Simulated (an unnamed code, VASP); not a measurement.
**Zr: VASP beside the unnamed code**

INCAR

```
ALGO = Normal
EDIFF = 1E-6
ENCUT = 520
GGA = CA
ISIF = 2
ISMEAR = -1
LASPH = True
LCHARG = False
LREAL = False
LWAVE = False
NBANDS = 12
NELM = 80
PREC = Accurate
SIGMA = 0.1
```

The input KPOINTS:

```
k-points
0
Gamma
  21 21 21
```

POSCAR

```
Zr
1.0
   -1.6710603976      1.6710603976      1.6710603976
    1.6710603976     -1.6710603976      1.6710603976
    1.6710603976      1.6710603976     -1.6710603976
Zr
1
Direct
    0.0000000000      0.0000000000      0.0000000000
```

Input for the unnamed code:

```yaml
crystal:
  lattice:
    - [-1.6710603976, 1.6710603976, 1.6710603976]
    - [1.6710603976, -1.6710603976, 1.6710603976]
    - [1.6710603976, 1.6710603976, -1.6710603976]
  atoms:
    - { symbol: Zr, position: [0.0, 0.0, 0.0] }
hamiltonian:
  xc: lda
  pseudopotentials:
    kind: paw
    paw:
      Zr: "pseudopotentials/Zr.paw"
basis:
  ecutwfc: 420
  fft_grid_basis: typed
kpoints:
  mp_grid: { grid: [21, 21, 21], shift: [0, 0, 0] }
magnetization:
  spin_polarized: false
scf:
  occupations: { method: fermi_dirac, width: 0.1 }
output:
  stress: true
```

Alike in both runs: task single point; functional LDA; k mesh 21 × 21 × 21; occupations fermi-dirac, width 0.1 eV; no spin polarisation.

|  | VASP | unnamed code |
| --- | --- | --- |
| version | VASP 6.6.1 | unnamed code |
| potentials or method | VASP PAW LDA potentials, release 64 (Zr_sv), cutoff 520 eV | plane waves (420 eV) with PAW, scalar-relativistic |
| valence electrons in the cell | 12 | 12 |

```tsv
	VASP	unnamed code	unnamed code less VASP
pressure (GPa)	15.1	15.0	-0.16
```

LDA's correlation is that of Perdew and Zunger in VASP and of Perdew and Wang (1992) in the unnamed code.
